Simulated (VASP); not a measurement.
# N (Fm-3m) in VASP: further runs

The runs below take N through single point, relaxation of cell and atoms, with LDA.

Everything below comes from runs of VASP 6.6.1. Logs are shortened: lines on timing, memory, paths and dates and some standing lists are left out, and cuts for length are marked.

## 1. The cell of the first run

It takes space group Fm-3m (No. 225, cubic). Conventional cell: a = 3.043 Å, b = 3.043 Å, c = 3.043 Å, α = 90.00°, β = 90.00°, γ = 90.00°. N (site symmetry m-3m) has 12 N at 2.15 Å within 2.8 Å.

## 2. Single point, LDA

Input file INCAR:

```
SYSTEM = N
PREC = Accurate
ENCUT = 600
EDIFF = 1E-6
ISMEAR = 0
SIGMA = 0.1
LREAL = .FALSE.
LASPH = .TRUE.
NELM = 120
ALGO = Normal
ISIF = 2
LWAVE = .FALSE.
LCHARG = .TRUE.
GGA = CA
LELF = .TRUE.
LVHAR = .TRUE.
NBANDS = 8
GGA_COMPAT = .FALSE.
```

Input file KPOINTS:

```
Automatic mesh
0
G
  10 10 10
  0 0 0
```

Input file POSCAR:

```
N
1.0
    0.0000000000      1.5217471438      1.5217471438
    1.5217471438      0.0000000000      1.5217471438
    1.5217471438      1.5217471438      0.0000000000
N
1
Direct
    0.0000000000      0.0000000000      0.0000000000
```

Potentials or basis: VASP PAW LDA potentials, release 64 (N).

Started as:

```
cat potpaw_LDA.64/N/POTCAR > POTCAR
mpirun -np 1 vasp_std > vasp.out
```

OUTCAR:

```text
SYSTEM = N
   PREC = Accurate
   ENCUT = 600
   EDIFF = 1E-6
   ISMEAR = 0
   LREAL = .FALSE.
   LASPH = .TRUE.
   NELM = 120
   ISIF = 2
   GGA = CA

 ion  position               nearest neighbor table
   1  0.000  0.000  0.000-

  LATTYP: Found a face centered cubic cell.
 ALAT       =     3.0434942876

  Lattice vectors:

 A1 = (   0.0000000000,   1.5217471438,   1.5217471438)
 A2 = (   1.5217471438,   0.0000000000,   1.5217471438)
 A3 = (   1.5217471438,   1.5217471438,   0.0000000000)

Analysis of symmetry for initial positions (statically):
=====================================================================
 Subroutine PRICEL returns:
 Original cell was already a primitive cell.

 Routine SETGRP: Setting up the symmetry group for a
 face centered cubic supercell.

 Subroutine GETGRP returns: Found 48 space group operations
 (whereof 48 operations were pure point group operations)
 out of a pool of 48 trial point group operations.

The static configuration has the point symmetry O_h .

Analysis of symmetry for dynamics (positions and initial velocities):
=====================================================================
 Subroutine PRICEL returns:
 Original cell was already a primitive cell.

 Routine SETGRP: Setting up the symmetry group for a
 face centered cubic supercell.

 Subroutine GETGRP returns: Found 48 space group operations
 (whereof 48 operations were pure point group operations)
 out of a pool of 48 trial point group operations.

The dynamic configuration has the point symmetry O_h .

 Subroutine INISYM returns: Found 48 space group operations
 (whereof 48 operations are pure point group operations),
 and found     1 'primitive' translations

----------------------------------------------------------------------------------------

                                     Primitive cell

  volume of cell :       7.0479

  direct lattice vectors                    reciprocal lattice vectors
     0.000000000  1.521747144  1.521747144    -0.328569698  0.328569698  0.328569698
[... 80 lines left out ...]
   LSORBIT =      F    spin-orbit coupling
   LASPH  =      T    aspherical Exc in radial PAW
   ENCUT  =  600.0 eV  44.10 Ry    6.64 a.u.   4.30  4.30  4.30*2*pi/ulx,y,z
   NELM   =    120;   NELMIN=  2; NELMDL= -5     # of ELM steps
   EDIFF  = 0.1E-05   stopping-criterion for ELM
   LREAL  =      F    real-space projection
   EDIFFG = 0.1E-04   stopping-criterion for IOM
   NSW    =      0    number of steps for IOM
   IBRION =     -1    ionic relax: 0-MD 1-quasi-New 2-CG
   NFREE  =      0    steps in history (QN), initial steepest desc. (CG)
   ISIF   =      2    stress and relaxation
   ISYM   =      2    0-nonsym 1-usesym 2-fastsym
   POTIM  = 0.5000    time-step for ionic-motion
   TEBEG  =    0.0;   TEEND  =   0.0 temperature during run
   PSTRESS=    0.0 pullay stress
   NELECT =       5.0000    total number of electrons
   NUPDOWN=      -1.0000    fix difference up-down
   EMIN   =  10.00;   EMAX   =-10.00  energy-range for DOS
   EFERMI =   0.00;   METHOD = LEGACY
   ISMEAR =     0;   SIGMA  =   0.10  broadening in eV -4-tet -1-fermi 0-gaus
   EFERMI_NEDOS =   21; number of points for ismear=-14 and -15
   IALGO  =     38    algorithm
   IMIX   =      4    mixing-type and parameters
     AMIX     =   0.40;   BMIX     =  1.00
     AMIX_MAG =   1.60;   BMIX_MAG =  1.00
  volume/ion in A,a.u.               =       7.05        47.56
  Fermi-wavevector in a.u.,A,eV,Ry     =   1.460088  2.759166 29.005671  2.131857
  Thomas-Fermi vector in A             =   2.576579
   LORBIT       =      0    0 simple, 1 ext, 2 COOP (PROOUT), +10 PAW based schemes
   GGA     = CA    functional components
   LHFCALC =     F    Hartree Fock is set to
   AEXX    =    0.0000 exact exchange contribution
   IVDW    =     0    specifies the selected vdW correction
   LEPSILON=     F    determine dielectric tensor
   LRPA    =     F    only Hartree local field effects (RPA)
 non-spin polarized calculation
 Gauss-broadening in eV      SIGMA  =   0.10
  energy-cutoff  :      600.00
  volume of cell :        7.05
 maximum number of plane-waves:       259
 NGX is ok and might be reduce to    18

 number of electron       5.0000000 magnetization

 Free energy of the ion-electron system (eV)
  ---------------------------------------------------
  ext. energy  EPLUGINS =         0.00000000
  ---------------------------------------------------
  free energy    TOTEN  =        -4.73630501 eV

  energy without entropy =       -4.73262623  energy(sigma->0) =       -4.73446562

 E-fermi :   6.1944     XC(G=0): -13.3057

 val. band max:        6.1515323828   @ k =  -0.4000   0.4000   0.2000
 cond. band min:       6.2853793802   @ k =   0.5000   0.4000   0.1000
 fundamental gap:      0.1338469974
 Fermi energy:         6.1944276909

 k-point     1 :       0.0000    0.0000    0.0000
  band No.  band energies     occupation
      1     -14.6668      2.00000
      2      10.5540      0.00000
      3      10.5540      0.00000
      4      10.5540      0.00000
      5      31.4083      0.00000
      6      38.8264      0.00000
      7      38.8264      0.00000
      8      38.8264      0.00000
[... 243 lines left out ...]
 k-point    24 :       0.4000    0.3000    0.0000
  band No.  band energies     occupation
      1      -8.3882      2.00000
      2       3.2411      2.00000
      3       6.4505      0.00029
      4       7.1663      0.00000
      5      24.5167      0.00000
      6      27.2465      0.00000
      7      38.4561      0.00000
      8      44.7580      0.00000

 [... further k-points ...]

------------------------ aborting loop because EDIFF is reached ----------------------------------------

  FORCE on cell =-STRESS in cart. coord.  units (eV):
  Direction    XX          YY          ZZ          XY          YZ          ZX
  --------------------------------------------------------------------------------------
  -------------------------------------------------------------------------------------
  Total        0.0059337      0.0059337      0.0059337      0.0000000      0.0000000     -0.0000000
  in kB        1.3489076      1.3489076      1.3489076      0.0000000      0.0000000     -0.0000000
  external PRESSURE =       1.3489076 kB  Pullay stress =       0.0000000 kB

 VOLUME and BASIS-vectors are now :
 -----------------------------------------------------------------------------
  energy-cutoff  :      600.00
  volume of cell :        7.05
      direct lattice vectors                 reciprocal lattice vectors
     0.000000000  1.521747144  1.521747144    -0.328569698  0.328569698  0.328569698
     1.521747144  0.000000000  1.521747144     0.328569698 -0.328569698  0.328569698
     1.521747144  1.521747144  0.000000000     0.328569698  0.328569698 -0.328569698

 POSITION                                       TOTAL-FORCE (eV/Angst)
 -----------------------------------------------------------------------------------
      0.00000      0.00000      0.00000        -0.000000      0.000000     -0.000000
 -----------------------------------------------------------------------------------
    total drift:                                0.000000     -0.000000     -0.000000

  FREE ENERGIE OF THE ION-ELECTRON SYSTEM (eV)
  ---------------------------------------------------
  free  energy   TOTEN  =        -4.7363050122 eV

  energy  without entropy=       -4.7326262310  energy(sigma->0) =       -4.73446562
```

It used 2.8 s of CPU time on 1 thread of Intel(R) Xeon(R) Processor (Emerald Rapids) (shared host).

Results:

```yaml
Free_energy: -4.7363 eV
Pressure: 0.1 GPa
Band_gap_on_the_k_mesh: zero (an odd number of electrons rules out a gap without spin polarisation)
```

Caveat: an odd number of electrons without spin polarisation forces a metal; a magnetic or distorted state may lie lower.

## 3. Relaxation of cell and atoms, LDA

This run uses another cell than the first one, of 7.50 Å³/atom.

Input file INCAR:

```
ALGO     = Normal         # electronic algorithm
EDIFF    = 1E-7           # SCF threshold, eV
EDIFFG   = -0.05          # ionic threshold
ENCUT    = 600            # plane-wave cutoff, eV
GGA      = CA             # functional
GGA_COMPAT= F            
IBRION   = 2              # ionic algorithm
ISIF     = 3              # what is computed and relaxed
ISMEAR   = 0              # smearing method
LASPH    = T              # aspherical terms in the spheres
LCHARG   = F              # write CHGCAR
LREAL    = F              # projectors in reciprocal space
LWAVE    = F              # write WAVECAR
NELM     = 120            # most SCF steps
NELMIN   = 4            
NSW      = 100            # ionic steps
PREC     = Accurate       # precision mode
SIGMA    = 0.1            # smearing width, eV
```

Input file KPOINTS:

```
k-points
0
Gamma
  10 10 10
```

Input file POSCAR:

```
N
1.0
    0.0000000000      1.5538086100      1.5538086100
    1.5538086100      0.0000000000      1.5538086100
    1.5538086100      1.5538086100      0.0000000000
N
1
Direct
    0.0000000000      0.0000000000      0.0000000000
```

Potentials or basis: VASP PAW LDA potentials, release 64 (N).

Started as:

```
cat potpaw_LDA.64/N/POTCAR > POTCAR
mpirun -np 1 vasp_std > vasp.out
```

OUTCAR:

```text
EDIFF = 1E-7
   EDIFFG = -0.05
   ENCUT = 600
   GGA = CA
   IBRION = 2
   ISIF = 3
   ISMEAR = 0
   LASPH = T
   LREAL = F
   NELM = 120
   NELMIN = 4
   NSW = 100
   PREC = Accurate

 ion  position               nearest neighbor table
   1  0.000  0.000  0.000-

  LATTYP: Found a face centered cubic cell.
 ALAT       =     3.1076172200

  Lattice vectors:

 A1 = (   0.0000000000,   1.5538086100,   1.5538086100)
 A2 = (   1.5538086100,   0.0000000000,   1.5538086100)
 A3 = (   1.5538086100,   1.5538086100,   0.0000000000)

Analysis of symmetry for initial positions (statically):
=====================================================================
 Subroutine PRICEL returns:
 Original cell was already a primitive cell.

 Routine SETGRP: Setting up the symmetry group for a
 face centered cubic supercell.

[... 248 lines left out ...]
 val. band max:        6.1496754470   @ k =  -0.4000   0.4000   0.2000
 cond. band min:       6.2833312806   @ k =   0.5000   0.4000   0.1000
 fundamental gap:      0.1336558336
 Fermi energy:         6.1924386686

 k-point     1 :       0.0000    0.0000    0.0000
  band No.  band energies     occupation
      1     -14.6669      2.00000
      2      10.5515      0.00000
      3      10.5515      0.00000
      4      10.5515      0.00000
      5      31.4033      0.00000
      6      38.8228      0.00000
[... 199 lines left out ...]
 k-point    24 :       0.4000    0.3000    0.0000
  band No.  band energies     occupation
      1      -8.3891      2.00000
      2       3.2391      2.00000
      3       6.4484      0.00029
      4       7.1641      0.00000
      5      24.5141      0.00000
      6      27.2439      0.00000

 [... further k-points ...]

------------------------ aborting loop because EDIFF is reached ----------------------------------------

  FORCE on cell =-STRESS in cart. coord.  units (eV):
  Direction    XX          YY          ZZ          XY          YZ          ZX
  --------------------------------------------------------------------------------------
  -------------------------------------------------------------------------------------
  Total        0.0010812      0.0010812      0.0010812     -0.0000000     -0.0000000      0.0000000
  in kB        0.2457497      0.2457497      0.2457497     -0.0000000     -0.0000000      0.0000000
  external PRESSURE =       0.2457497 kB  Pullay stress =       0.0000000 kB
[... 16 lines left out ...]
  FREE ENERGIE OF THE ION-ELECTRON SYSTEM (eV)
  ---------------------------------------------------
  free  energy   TOTEN  =        -4.7372502251 eV

  energy  without entropy=       -4.7335691030  energy(sigma->0) =       -4.73540966

 reached required accuracy - stopping structural energy minimisation
```

OSZICAR:

```text
N       E                     dE             d eps       ncg     rms          rms(c)
DAV:   1     0.208913790602E+01    0.20891E+01   -0.28617E+03   600   0.797E+02
DAV:   2    -0.469196476398E+01   -0.67811E+01   -0.62316E+01   696   0.831E+01
DAV:   3    -0.472274677605E+01   -0.30782E-01   -0.30771E-01   702   0.641E+00
[... 17 lines left out ...]
DAV:   2    -0.473851752417E+01    0.53561E-02   -0.74825E-03   570   0.860E-01    0.236E-01
DAV:   3    -0.473726081552E+01    0.12567E-02   -0.43234E-03   564   0.605E-01    0.246E-02
DAV:   4    -0.473725365455E+01    0.71610E-05   -0.89378E-06   564   0.498E-02    0.153E-02
DAV:   5    -0.473725021513E+01    0.34394E-05   -0.22640E-06   672   0.193E-02    0.188E-03
DAV:   6    -0.473725022513E+01   -0.99980E-08   -0.12704E-08   294   0.159E-03
   3 F= -.47372502E+01 E0= -.47354097E+01  d E =-.188136E-01
```

CONTCAR:

```text
N
   1.00000000000000
     0.0000000000000000    1.5218134657458040    1.5218134657458040
     1.5218134657458040    0.0000000000000000    1.5218134657458040
     1.5218134657458040    1.5218134657458040    0.0000000000000000
  N
     1
Direct
     0.0000000000000000    0.0000000000000000    0.0000000000000000

  0.00000000E+00  0.00000000E+00  0.00000000E+00
```

It took 6.7 s on 1 thread of Intel Xeon 8481C, shared host; peak memory 0.11 GiB.

What came out:

| Property | Result |
| --- | --- |
| Free energy | -4.7373 eV |
| Relaxed volume | 7.05 Å³/atom |
| Relaxed cell | a = 2.152 Å, b = 2.152 Å, c = 2.152 Å, α = 60.00°, β = 60.00°, γ = 60.00° |
| Space group after relaxing (to 0.1 Å) | Fm-3m (No. 225) |
| Energy gained by relaxing | 18.8 meV/atom |
| Ionic steps | 3 |
| Pressure after relaxing | 0.0 GPa |
| Band gap on the k mesh | zero (an odd number of electrons rules out a gap without spin polarisation) |

Step by step:
```
step  energy change (eV)  largest force (eV/Å)  pressure (GPa)  volume (Å³)
   1              0.0000                0.0000          -12.55         7.50
   2             -0.0158                0.0000            5.82         6.88
   3             -0.0188                0.0000            0.02         7.05
```

Final structure:
```cif
data_structure
_symmetry_space_group_name_H-M 'P 1'
_symmetry_Int_Tables_number 1
_cell_length_a 2.1522
_cell_length_b 2.1522
_cell_length_c 2.1522
_cell_angle_alpha 60.000
_cell_angle_beta 60.000
_cell_angle_gamma 60.000
_cell_volume 7.05
loop_
_atom_site_label
_atom_site_type_symbol
_atom_site_fract_x
_atom_site_fract_y
_atom_site_fract_z
_atom_site_occupancy
N1 N 0.00000 0.00000 0.00000 1
```

Caveat: an odd number of electrons without spin polarisation forces a metal; a magnetic or distorted state may lie lower.

## 4. Single point, LDA

Input file INCAR:

```
ALGO = Normal
EDIFF = 1E-6
ENCUT = 600
GGA = CA
GGA_COMPAT = F
ISIF = 2
ISMEAR = 0
LASPH = T
LCHARG = T
LELF = T
LREAL = F
LVHAR = T
LWAVE = F
NBANDS = 8
NELM = 120
PREC = Accurate
SIGMA = 0.1
```

Input file KPOINTS:

```
k-points
0
Gamma
  24 24 24
```

Input file POSCAR:

```
N
1.0
    0.0000000000      1.5221197690      1.5221197690
    1.5221197690      0.0000000000      1.5221197690
    1.5221197690      1.5221197690      0.0000000000
N
1
Direct
    0.0000000000      0.0000000000      0.0000000000
```

Started as:

```
cat potpaw_LDA.64/N/POTCAR > POTCAR
mpirun -np 1 vasp_std > vasp.out
```

Run time: 31 s. Hardware: 1 thread of Intel Xeon 8481C, shared host; peak memory 0.13 GiB.

It converged, with:

```yaml
Free_energy: -4.7384 eV
Pressure: 0.1 GPa
Band_gap_on_the_k_mesh: zero (an odd number of electrons rules out a gap without spin polarisation)
```

Levels at points of the mesh, in eV from the Fermi level:
```
           k point  band 1  band 2  band 3  band 4  band 5  band 6  band 7
(0.00, 0.00, 0.00)  -20.83    4.38    4.38    4.38   25.22   32.65   32.65
(0.50, 0.00, 0.00)  -13.28   -8.89    3.10    3.10   23.15   27.60   30.04
(0.50, 0.50, 0.00)  -10.41   -7.30    0.12    0.12   15.20   18.75   33.72
```

Caveat: an odd number of electrons without spin polarisation forces a metal; a magnetic or distorted state may lie lower.

## 5. Single point, LDA

This run uses another cell than the first one, of 7.50 Å³/atom.

Input file INCAR:

```
  ALGO = Normal
  EDIFF = 1E-6
  ENCUT = 600
  GGA = CA
  GGA_COMPAT = False
  ISIF = 2
  ISMEAR = 0
  LASPH = True
  LCHARG = True
  LELF = True
  LREAL = False
  LVHAR = True
  LWAVE = False
  NBANDS = 8
  NELM = 120
  PREC = Accurate
  SIGMA = 0.1
```

Input file KPOINTS:

```
k-points
0
Gamma
  10 10 10
```

Input file POSCAR:

```
N
1.0
    0.0000000000      1.5538086100      1.5538086100
    1.5538086100      0.0000000000      1.5538086100
    1.5538086100      1.5538086100      0.0000000000
N
1
Direct
    0.0000000000      0.0000000000      0.0000000000
```

Started as:

```
cat potpaw_LDA.64/N/POTCAR > POTCAR
mpirun -np 1 vasp_std > vasp.out
```

It took 2 s on 1 thread of Intel Xeon 8481C, shared host; peak memory 0.1 GiB.

It converged, with:

```
Free energy            : -4.7184 eV
Pressure               : -12.6 GPa
Band gap on the k mesh : zero (an odd number of electrons rules out a gap without spin polarisation)
```

Levels at points of the mesh, in eV from the Fermi level:
| k point | band 1 | band 2 | band 3 | band 4 | band 5 | band 6 | band 7 |
| --- | --- | --- | --- | --- | --- | --- | --- |
| (0.00, 0.00, 0.00) | -20.08 | 4.00 | 4.00 | 4.00 | 23.59 | 31.79 | 31.79 |
| (0.50, 0.00, 0.00) | -13.13 | -8.33 | 2.81 | 2.81 | 22.19 | 26.47 | 29.29 |
| (0.50, 0.50, 0.00) | -10.53 | -6.85 | 0.06 | 0.06 | 14.88 | 18.47 | 32.15 |

Caveat: the cell stands under tension; an odd number of electrons without spin polarisation forces a metal; a magnetic or distorted state may lie lower.

## 6. The runs side by side

```tsv
task	cell	k mesh	gap on the mesh (eV)	pressure (GPa)
single point	a = 2.152 Å, angles 60.0°, 1 atom	10 × 10 × 10	none	0.1
relaxation of cell and atoms	relaxed from a = 2.197 Å, angles 60.0°, 1 atom	10 × 10 × 10	none	0.0
single point	a = 2.153 Å, angles 60.0°, 1 atom	24 × 24 × 24	none	0.1
single point	a = 2.197 Å, angles 60.0°, 1 atom	10 × 10 × 10	none	-12.6
```

Alike in all rows: level LDA; potentials or basis VASP PAW LDA potentials, release 64 (N); no spin polarisation; cutoff (eV) 600; smearing gaussian 0.1 eV.

Caveats: an odd number of electrons without spin polarisation forces a metal; a magnetic or distorted state may lie lower; the cell stands under tension (at least some runs).

Total energies depend on the potentials used, so only differences within one code and one set of settings carry meaning.

The gap in the log of VASP goes by the Fermi energy; the results here count the filled bands.